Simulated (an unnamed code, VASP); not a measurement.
## InGa2N3 in VASP and in the unnamed code

The input POSCAR:

```
InGa2N3
1.0
    4.9597006449     -2.8601687347      0.0000000000
    4.9597006449      2.8601687347      0.0000000000
    0.0000000000      0.0000000000      5.3352937735
In Ga N
2 4 6
Direct
    0.3249268371      0.6750731629      0.9893291419
    0.6750731629      0.3249268371      0.4893291419
    0.0071126691      0.3339676091      0.9925198885
    0.6660323909      0.9928873309      0.9925198885
    0.9928873309      0.6660323909      0.4925198885
    0.3339676091      0.0071126691      0.4925198885
    0.0270826275      0.3336401505      0.3589102862
    0.6663598495      0.9729173725      0.3589102862
    0.9729173725      0.6663598495      0.8589102862
    0.3336401505      0.0270826275      0.8589102862
    0.3073726085      0.6926273915      0.3958115087
    0.6926273915      0.3073726085      0.8958115087
```

INCAR.step1

```
SYSTEM = InGa2N3
PREC = Accurate
ENCUT = 520
ISMEAR = 0
SIGMA = 0.02
LREAL = .False.
LASPH = .True.
NELM = 80
NBANDS = 66
GGA = PE
ALGO = Normal
EDIFF = 1E-4
LWAVE = .True.
LCHARG = .False.
```

INCAR.step2

```
SYSTEM = InGa2N3
PREC = Accurate
ENCUT = 520
EDIFF = 1E-6
ISMEAR = 0
SIGMA = 0.02
LREAL = .False.
LASPH = .True.
NELM = 80
ALGO = Normal
ISIF = 2
LWAVE = .False.
LCHARG = .False.
METAGGA = R2SCAN
LMIXTAU = .True.
NBANDS = 66
ISTART = 1
```

Contents of KPOINTS:

```
regular mesh
0
Gamma
  6 6 6
  0 0 0
```

Input for the unnamed code:

```yaml
crystal:
  lattice:
    - [4.9597006449, -2.8601687347, 0.0]
    - [4.9597006449, 2.8601687347, 0.0]
    - [0.0, 0.0, 5.3352937735]
  atoms:
    - { symbol: In, position: [0.3249268371, 0.6750731629, 0.9893291419] }
    - { symbol: In, position: [0.6750731629, 0.3249268371, 0.4893291419] }
    - { symbol: Ga, position: [0.0071126691, 0.3339676091, 0.9925198885] }
    - { symbol: Ga, position: [0.6660323909, 0.9928873309, 0.9925198885] }
    - { symbol: Ga, position: [0.9928873309, 0.6660323909, 0.4925198885] }
    - { symbol: Ga, position: [0.3339676091, 0.0071126691, 0.4925198885] }
    - { symbol: "N", position: [0.0270826275, 0.3336401505, 0.3589102862] }
    - { symbol: "N", position: [0.6663598495, 0.9729173725, 0.3589102862] }
    - { symbol: "N", position: [0.9729173725, 0.6663598495, 0.8589102862] }
    - { symbol: "N", position: [0.3336401505, 0.0270826275, 0.8589102862] }
    - { symbol: "N", position: [0.3073726085, 0.6926273915, 0.3958115087] }
    - { symbol: "N", position: [0.6926273915, 0.3073726085, 0.8958115087] }
basis:
  ecutwfc: 500
kpoints:
  mp_grid: { grid: [6, 6, 6] }
  band_path:
    path:
      - [[0.0, 0.0, 0.0], [0.5, 0.5, 0.0], [0.33314045, 0.66685955, 0.0]]
      - [[-0.33314045, 0.33314045, 0.0], [0.0, 0.0, 0.0], [0.0, 0.0, 0.5], [-0.33314045, 0.33314045, 0.5]]
      - [[0.33314045, 0.66685955, 0.5], [0.5, 0.5, 0.5], [0.5, 0.5, 0.0]]
      - [[0.0, 0.0, 0.0], [0.0, 0.5, 0.0], [0.0, 0.5, 0.5], [0.0, 0.0, 0.5], [0.5, 0.5, 0.5]]
    npoints: 10
hamiltonian:
  xc: r2scan
scf:
  occupations: { method: gaussian, width: 0.02 }
  n_extra_bands: 30
output:
  forces: true
  stress: true
  eigenvalues: true
  populations: true
  dos: { projected: true, de: 0.02, nscf_kmesh: { grid: [9, 9, 9] } }
  bader: false
  write_density: true
  write_potential: true
  elf: true
  volumetric_format: npy
```

Alike in both runs: task single point; functional r2SCAN; k mesh 6 × 6 × 6; occupations gaussian, width 0.02 eV; no spin polarisation.

```csv
,VASP,unnamed code
version,VASP 6.6.1,unnamed code
potentials or method,"VASP PAW PBE potentials, release 64 (In_d, Ga_d, N)","scalar-relativistic, plane waves, PAW"
plane-wave cutoff (eV),520,500
valence electrons in the cell,108,108
```

|  | VASP | unnamed code | unnamed code less VASP |
| --- | --- | --- | --- |
| gap on the k mesh at the Fermi level (eV) | 1.40 | 1.39 | -0.012 |
| least direct gap on the mesh (eV) | 1.40 | 1.39 | -0.012 |
| pressure (GPa) | 0.9 | 0.0 | -0.95 |
| rms of the force components (eV/Å) | 0.009 | 0.001 | -0.0081 |

VASP's potentials were made for PBE, not for r2SCAN. Atom by atom the forces differ by 0.009 eV/Å (rms over components).

How long it took:

- unnamed code: 7.4 min of wall time on 2 threads of an Intel Xeon at 2.5 GHz (Skylake/Cascade Lake), started by `dft run input.yaml --threads 2 --pin off --max-ram 5120MiB --backend cpu --events-out ev --progress --plain --runs-dir out`.

Each time is that of a single run on a shared host, so it is rough. A run may also have computed things that aren't shown. The unnamed code was a development build.
